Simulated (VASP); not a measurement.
# ZnO in VASP: a series of runs

The runs below take ZnO through single point, with LDA.

Program: VASP 6.6.1. These are calculated values, not measurements. Logs are shortened: lines on timing, memory, paths and dates and some standing lists are left out, and cuts for length are marked.

## 1. The cell of the first run

The cell holds a slab with vacuum, 2 atoms: a = 3.201 Å, b = 3.201 Å, c = 28.000 Å, α = 90.00°, β = 90.00°, γ = 120.00°.

## 2. Single point, LDA

The input, INCAR:

```
ALGO = Normal ; DIPOL = 0.5 0.5 0.500
EDIFF = 1E-6 ; ENCUT = 520
GGA = CA ; GGA_COMPAT = False
IDIPOL = 3 ; ISIF = 2
ISMEAR = 0 ; LASPH = True
LCHARG = True ; LDIPOL = True
LELF = True ; LREAL = False
LVACPOTAV = True ; LVHAR = True
LWAVE = False ; NBANDS = 16
NELM = 120 ; NELMDL = -8
PREC = Accurate ; SIGMA = 0.02
```

The input, KPOINTS:

```
k-points
0
Gamma
  12 12 1
```

The input, POSCAR:

```
ZnO
1.0
    3.2010000000      0.0000000000      0.0000000000
   -1.6005000000      2.7721473175      0.0000000000
    0.0000000000      0.0000000000     28.0000000000
Zn O
1 1
Direct
    0.3333333333      0.6666666667      0.5178571429
    0.6666666667      0.3333333333      0.4821428571
```

Potentials or basis: VASP PAW LDA potentials, release 64 (Zn, O).

Launch:

```bash
$ cat potpaw_LDA.64/Zn/POTCAR potpaw_LDA.64/O/POTCAR > POTCAR
$ mpirun -np 1 vasp_std > vasp.out
```

OUTCAR:

```text
EDIFF = 1E-6
   ENCUT = 520
   GGA = CA
   ISIF = 2
   ISMEAR = 0
   LASPH = True
   LREAL = False
   NELM = 120
   NELMDL = -8
   PREC = Accurate

 ion  position               nearest neighbor table
   1  0.333  0.667  0.518-   2 2.10   2 2.10   2 2.10
   2  0.667  0.333  0.482-   1 2.10   1 2.10   1 2.10

  LATTYP: Found a hexagonal cell.
 ALAT       =     3.2010000000
 C/A-ratio  =     8.7472664792

  Lattice vectors:

 A1 = (   3.2010000000,   0.0000000000,   0.0000000000)
 A2 = (  -1.6005000000,   2.7721473175,   0.0000000000)
 A3 = (   0.0000000000,   0.0000000000,  28.0000000000)

Analysis of symmetry for initial positions (statically):
=====================================================================
 Subroutine PRICEL returns:
 Original cell was already a primitive cell.

 Routine SETGRP: Setting up the symmetry group for a
 hexagonal supercell.

 Subroutine GETGRP returns: Found  6 space group operations
 (whereof  6 operations were pure point group operations)
 out of a pool of 24 trial point group operations.

The static configuration has the point symmetry C_3v.

Analysis of symmetry for dynamics (positions and initial velocities):
=====================================================================
 Subroutine PRICEL returns:
 Original cell was already a primitive cell.

 Routine SETGRP: Setting up the symmetry group for a
 hexagonal supercell.

 Subroutine GETGRP returns: Found  6 space group operations
 (whereof  6 operations were pure point group operations)
 out of a pool of 24 trial point group operations.

The dynamic configuration has the point symmetry C_3v.

 Subroutine INISYM returns: Found  6 space group operations
 (whereof  6 operations are pure point group operations),
 and found     1 'primitive' translations

----------------------------------------------------------------------------------------

                                     Primitive cell

  volume of cell :     248.4620

  direct lattice vectors                    reciprocal lattice vectors
     3.201000000  0.000000000  0.000000000     0.312402374  0.180365595  0.000000000
    -1.600500000  2.772147317  0.000000000     0.000000000  0.360731190  0.000000000
     0.000000000  0.000000000 28.000000000     0.000000000  0.000000000  0.035714286

  length of vectors
     3.201000000  3.201000000 28.000000000     0.360731190  0.360731190  0.035714286

  position of ions in fractional coordinates (direct lattice)
     0.333333333  0.666666667  0.517857143
     0.666666667  0.333333333  0.482142857

  ion indices of the primitive-cell ions
   primitive index   ion index
                 1           1
                 2           2

----------------------------------------------------------------------------------------

 KPOINTS: k-points

Automatic generation of k-mesh.
 Grid dimensions read from file:
 generate k-points for:   12   12    1

 Generating k-lattice:

  Cartesian coordinates                     Fractional coordinates (reciprocal lattice)
     0.026033531  0.015030466  0.000000000     0.083333333  0.000000000  0.000000000
     0.000000000  0.030060932  0.000000000     0.000000000  0.083333333  0.000000000
     0.000000000  0.000000000  0.035714286     0.000000000  0.000000000  1.000000000

  Length of vectors
     0.030060932  0.030060932  0.035714286

  Shift w.r.t. Gamma in fractional coordinates (k-lattice)
     0.000000000  0.000000000  0.000000000

 Subroutine IBZKPT returns following result:
 ===========================================

 Found     19 irreducible k-points:

 Following reciprocal coordinates:
            Coordinates               Weight
  0.000000  0.000000  0.000000      1.000000
  0.083333 -0.000000  0.000000      6.000000
  0.166667  0.000000  0.000000      6.000000
  0.250000 -0.000000  0.000000      6.000000
  0.333333 -0.000000  0.000000      6.000000
  0.416667  0.000000  0.000000      6.000000
[... 11 lines left out ...]
  0.333333  0.250000  0.000000     12.000000
  0.333333  0.333333  0.000000      2.000000
   k-points           NKPTS =     19   k-points in BZ     NKDIM =     19   number of bands    NBANDS=     16
   number of dos      NEDOS =    301   number of ions     NIONS =      2
   total plane-waves  NPLWV = 120960
   dimension x,y,z NGX =    24 NGY =   24 NGZ =  210
   dimension x,y,z NGXF=    48 NGYF=   48 NGZF=  420
   ions per type =               1   1
   NGX,Y,Z   is equivalent  to a cutoff of  12.46, 12.46, 12.47 a.u.
   NGXF,Y,Z  is equivalent  to a cutoff of  24.93, 24.93, 24.94 a.u.
 SYSTEM =  unknown system
   PREC   = accura    normal or accurate (medium, high low for compatibility)
   ISTART =      0    job   : 0-new  1-cont  2-samecut
   ICHARG =      2    charge: 1-file 2-atom 10-const
   ISPIN  =      1    spin polarized calculation?
   LNONCOLLINEAR =      F non collinear calculations
   LSORBIT =      F    spin-orbit coupling
   LASPH  =      T    aspherical Exc in radial PAW
   ENCUT  =  520.0 eV  38.22 Ry    6.18 a.u.   5.95  5.95 52.06*2*pi/ulx,y,z
   NELM   =    120;   NELMIN=  2; NELMDL= -8     # of ELM steps
   EDIFF  = 0.1E-05   stopping-criterion for ELM
   LREAL  =      F    real-space projection
   EDIFFG = 0.1E-04   stopping-criterion for IOM
   NSW    =      0    number of steps for IOM
   IBRION =     -1    ionic relax: 0-MD 1-quasi-New 2-CG
   NFREE  =      0    steps in history (QN), initial steepest desc. (CG)
   ISIF   =      2    stress and relaxation
   ISYM   =      2    0-nonsym 1-usesym 2-fastsym
   POTIM  = 0.5000    time-step for ionic-motion
   TEBEG  =    0.0;   TEEND  =   0.0 temperature during run
   PSTRESS=    0.0 pullay stress
   NELECT =      18.0000    total number of electrons
   NUPDOWN=      -1.0000    fix difference up-down
   EMIN   =  10.00;   EMAX   =-10.00  energy-range for DOS
   EFERMI =   0.00;   METHOD = LEGACY
   ISMEAR =     0;   SIGMA  =   0.02  broadening in eV -4-tet -1-fermi 0-gaus
   EFERMI_NEDOS =   21; number of points for ismear=-14 and -15
   IALGO  =     38    algorithm
   IMIX   =      4    mixing-type and parameters
     AMIX     =   0.40;   BMIX     =  1.00
     AMIX_MAG =   1.60;   BMIX_MAG =  1.00
  volume/ion in A,a.u.               =     124.23       838.35
  Fermi-wavevector in a.u.,A,eV,Ry     =   0.682463  1.289668  6.336988  0.465755
  Thomas-Fermi vector in A             =   1.761544
   LORBIT       =      0    0 simple, 1 ext, 2 COOP (PROOUT), +10 PAW based schemes
   GGA     = CA    functional components
   LHFCALC =     F    Hartree Fock is set to
   AEXX    =    0.0000 exact exchange contribution
   IVDW    =     0    specifies the selected vdW correction
   LEPSILON=     F    determine dielectric tensor
   LRPA    =     F    only Hartree local field effects (RPA)
 non-spin polarized calculation
 Gauss-broadening in eV      SIGMA  =   0.02
  energy-cutoff  :      520.00
  volume of cell :      248.46
 maximum number of plane-waves:      6756
 NGX is ok and might be reduce to    24
   NGX = 11   NGY = 11   NGZ =105

 number of electron      18.0000001 magnetization

 dipolmoment           0.000000      0.000000     -0.243936 electrons x Angstroem

 Free energy of the ion-electron system (eV)
  ---------------------------------------------------
  ext. energy  EPLUGINS =         0.00000000
  ---------------------------------------------------
  free energy    TOTEN  =        -7.79507553 eV

  energy without entropy =       -7.79507553  energy(sigma->0) =       -7.79507553

 E-fermi :  -5.2929     XC(G=0):  -1.6827

 val. band max:       -5.4117251290   @ k =   0.0000   0.0000   0.0000
 cond. band min:      -5.1563092224   @ k =   0.0000   0.0000   0.0000
 fundamental gap:      0.2554159066
 Fermi energy:        -5.2928692132

 k-point     1 :       0.0000    0.0000    0.0000
  band No.  band energies     occupation
      1     -21.5612      2.00000
      2     -11.2538      2.00000
      3     -11.1918      2.00000
      4     -11.1918      2.00000
      5     -10.8153      2.00000
      6     -10.8153      2.00000
[... 8 lines left out ...]
     15       1.6011      0.00000
     16       2.8282      0.00000

 k-point     2 :       0.0833   -0.0000    0.0000
  band No.  band energies     occupation
      1     -21.5314      2.00000
      2     -11.2444      2.00000
      3     -11.1842      2.00000
      4     -11.1754      2.00000
      5     -10.8296      2.00000
      6     -10.8138      2.00000
[... 8 lines left out ...]
     15       1.7608      0.00000
     16       2.9535      0.00000

 k-point     3 :       0.1667    0.0000    0.0000
  band No.  band energies     occupation
      1     -21.4489      2.00000
      2     -11.2447      2.00000
      3     -11.1355      2.00000
      4     -11.1310      2.00000
      5     -10.8632      2.00000
      6     -10.8032      2.00000
[... 8 lines left out ...]
     15       2.2209      0.00000
     16       3.3147      0.00000

 k-point     4 :       0.2500   -0.0000    0.0000
  band No.  band energies     occupation
      1     -21.3341      2.00000
      2     -11.2509      2.00000
      3     -11.0974      2.00000
      4     -11.0380      2.00000
      5     -10.8934      2.00000
      6     -10.7679      2.00000
[... 8 lines left out ...]
     15       2.6357      0.00000
     16       3.1935      0.00000
[... 229 lines left out ...]
 k-point    17 :       0.2500    0.2500    0.0000
  band No.  band energies     occupation
      1     -21.0984      2.00000
      2     -11.2101      2.00000
      3     -10.9767      2.00000
      4     -10.9425      2.00000
      5     -10.8629      2.00000
      6     -10.6346      2.00000
[... 8 lines left out ...]
     15       3.1667      0.00000
     16       4.2294      0.00000

 k-point    18 :       0.3333    0.2500    0.0000
  band No.  band energies     occupation
      1     -21.0548      2.00000
      2     -11.2309      2.00000
      3     -10.9843      2.00000
      4     -10.8722      2.00000
      5     -10.8054      2.00000
      6     -10.6132      2.00000
[... 8 lines left out ...]
     15       4.3467      0.00000
     16       4.5606      0.00000

 k-point    19 :       0.3333    0.3333    0.0000
  band No.  band energies     occupation
      1     -21.0391      2.00000
      2     -11.2434      2.00000
      3     -10.9452      2.00000
      4     -10.8653      2.00000
      5     -10.8067      2.00000
      6     -10.5968      2.00000
[... 8 lines left out ...]
     15       4.6205      0.00000
     16       4.9093      0.00000

------------------------ aborting loop because EDIFF is reached ----------------------------------------

  FORCE on cell =-STRESS in cart. coord.  units (eV):
  Direction    XX          YY          ZZ          XY          YZ          ZX
  --------------------------------------------------------------------------------------
  -------------------------------------------------------------------------------------
  Total       -3.0450573     -3.0450573     -4.4273726     -0.0000000      0.0000000      0.0000000
  in kB      -19.6356840    -19.6356840    -28.5493776     -0.0000000      0.0000000      0.0000000
  external PRESSURE =     -22.6069152 kB  Pullay stress =       0.0000000 kB

 VOLUME and BASIS-vectors are now :
 -----------------------------------------------------------------------------
  energy-cutoff  :      520.00
  volume of cell :      248.46
      direct lattice vectors                 reciprocal lattice vectors
     3.201000000  0.000000000  0.000000000     0.312402374  0.180365595  0.000000000
    -1.600500000  2.772147317  0.000000000     0.000000000  0.360731190  0.000000000
     0.000000000  0.000000000 28.000000000     0.000000000  0.000000000  0.035714286

 POSITION                                       TOTAL-FORCE (eV/Angst)
 -----------------------------------------------------------------------------------
     -0.00000      1.84810     14.50000         0.000000      0.000000     -4.429766
      1.60050      0.92405     13.50000        -0.000000      0.000000      4.429766
 -----------------------------------------------------------------------------------
    total drift:                               -0.000000      0.000000      0.000003

  FREE ENERGIE OF THE ION-ELECTRON SYSTEM (eV)
  ---------------------------------------------------
  free  energy   TOTEN  =        -7.7950755279 eV

  energy  without entropy=       -7.7950755279  energy(sigma->0) =       -7.79507553

 vacuum level on the upper side and lower side of the slab        -1.836         3.138
```

Run time: 98 s. Hardware: 1 thread of Intel Xeon 8481C, shared host; peak memory 0.3 GiB.

What came out:

| Quantity | Value |
| --- | --- |
| Free energy | -7.7951 eV |
| Largest force | 4.430 eV/Å |
| Band gap on the k mesh | 0.26 eV |

Forces in eV/Å, atoms in the order of the input:
```
Zn   0.000  0.000 -4.430
O    0.000  0.000  4.430
```

Caveat: semilocal functionals underestimate gaps, and a narrow one can read as zero.

## 3. Single point, LDA

This run uses another cell than the first one.

The input, INCAR:

```
PREC = Accurate ; ENCUT = 520
EDIFF = 1E-6 ; ISMEAR = 0
SIGMA = 0.02 ; LREAL = F
LASPH = T ; NELM = 120
ALGO = Normal ; ISIF = 2
LWAVE = F ; LCHARG = F
LDIPOL = T ; IDIPOL = 3
DIPOL = 0.5 0.5 0.500 ; GGA = CA
NBANDS = 16 ; GGA_COMPAT = F
NELMDL = -8
```

The input, KPOINTS:

```
Automatic mesh
0
Gamma
  12 12 1
```

The input, POSCAR:

```
ZnO
1.0
    3.0780000000      0.0000000000      0.0000000000
   -1.5390000000      2.6656261928      0.0000000000
    0.0000000000      0.0000000000     28.0000000000
Zn O
1 1
Direct
    0.3333333333      0.6666666667      0.5051071429
    0.6666666667      0.3333333333      0.4948928571
```

Potentials or basis: VASP PAW LDA potentials, release 64 (Zn, O).

Launch:

```bash
$ cat potpaw_LDA.64/Zn/POTCAR potpaw_LDA.64/O/POTCAR > POTCAR
$ mpirun -np 1 vasp_std > vasp.out
```

It took 1.7 min on 1 thread of Intel Xeon 8481C, shared host; peak memory 0.29 GiB.

It converged, with:

```yaml
Free_energy: -9.6034 eV
Largest_force: 0.580 eV/Å
Band_gap_on_the_k_mesh: 1.39 eV
```

Forces in eV/Å, atoms in the order of the input:
```
Zn   0.000  0.000 -0.580
O    0.000  0.000  0.580
```

Levels at points of the mesh, in eV from the valence-band top:
| k point | band 7 | band 8 | band 9 | band 10 | band 11 | band 12 |
| --- | --- | --- | --- | --- | --- | --- |
| (0.00, 0.00, 0.00) | -3.62 | 0.00 | 0.00 | 1.39 | 3.99 | 4.42 |
| (0.50, 0.00, 0.00) | -4.38 | -2.20 | -1.55 | 4.95 | 6.43 | 8.54 |

## 4. Single point, LDA

This run uses another cell than the first one.

The input, INCAR:

```
SYSTEM = ZnO
PREC     = Accurate       ! precision mode
ENCUT    = 520            ! plane-wave cutoff, eV
EDIFF    = 1E-6           ! SCF threshold, eV
ISMEAR   = 0              ! smearing method
SIGMA    = 0.02           ! smearing width, eV
LREAL    = .False.        ! projectors in reciprocal space
LASPH    = .True.         ! aspherical terms in the spheres
NELM     = 120            ! most SCF steps
ALGO     = Normal         ! electronic algorithm
ISIF     = 2              ! what is computed and relaxed
LWAVE    = .False.        ! write WAVECAR
LCHARG   = .True.         ! write CHGCAR
LDIPOL   = .True.       
IDIPOL   = 3            
DIPOL    = 0.5 0.5 0.500
LELF     = .True.         ! ELF
LVHAR    = .True.       
LVACPOTAV= .True.       
NBANDS   = 16             ! bands
GGA_COMPAT= .False.      
NELMDL   = -8
```

The input, KPOINTS:

```
regular mesh
0
Gamma
  12 12 1
  0 0 0
```

The input, POSCAR:

```
ZnO
1.0
    3.0370000000      0.0000000000      0.0000000000
   -1.5185000000      2.6301191513      0.0000000000
    0.0000000000      0.0000000000     28.0000000000
Zn O
1 1
Direct
    0.3333333333      0.6666666667      0.5051071429
    0.6666666667      0.3333333333      0.4948928571
```

Launch:

```bash
$ cat potpaw_LDA.64/Zn/POTCAR potpaw_LDA.64/O/POTCAR > POTCAR
$ mpirun -np 1 vasp_std > vasp.out
```

It took 79 s on 1 thread of Intel Xeon 8481C, shared host; peak memory 0.3 GiB.

The run converged. Its results:

```yaml
Free_energy: -9.4876 eV
Largest_force: 0.386 eV/Å
Band_gap_on_the_k_mesh: 1.32 eV
```

Forces in eV/Å, atoms in the order of the input:
```
Zn   0.000  0.000 -0.386
O    0.000  0.000  0.386
```

Levels at points of the mesh, in eV from the valence-band top:
```
           k point  band 6  band 7  band 8  band 9  band 10  band 11  band 12  band 13
(0.00, 0.00, 0.00)   -5.40   -3.89    0.00    0.00     1.32     3.85     4.26     4.91
(0.50, 0.00, 0.00)   -5.31   -4.51   -2.33   -1.71     4.89     6.43     8.56     9.19
```

## 5. Summary

```csv
cell,gap on the mesh (eV),largest force (eV/Å)
"a = 3.201, b = 3.201, c = 28.000 Å, angles 90.0, 90.0, 120.0°, 2 atoms, atomic positions A",0.26,4.43
"a = 3.078, b = 3.078, c = 28.000 Å, angles 90.0, 90.0, 120.0°, 2 atoms, atomic positions B",1.39,0.58
"a = 3.037, b = 3.037, c = 28.000 Å, angles 90.0, 90.0, 120.0°, 2 atoms, atomic positions B",1.32,0.39
```

Alike in all rows: task single point; level LDA; potentials or basis VASP PAW LDA potentials, release 64 (Zn, O); no spin polarisation; k mesh 12 × 12 × 1; cutoff (eV) 520; smearing gaussian 0.02 eV.

Caveats: semilocal functionals underestimate gaps, and a narrow one can read as zero (at least some runs).

Absolute energies hang on the potentials; compare differences alone.
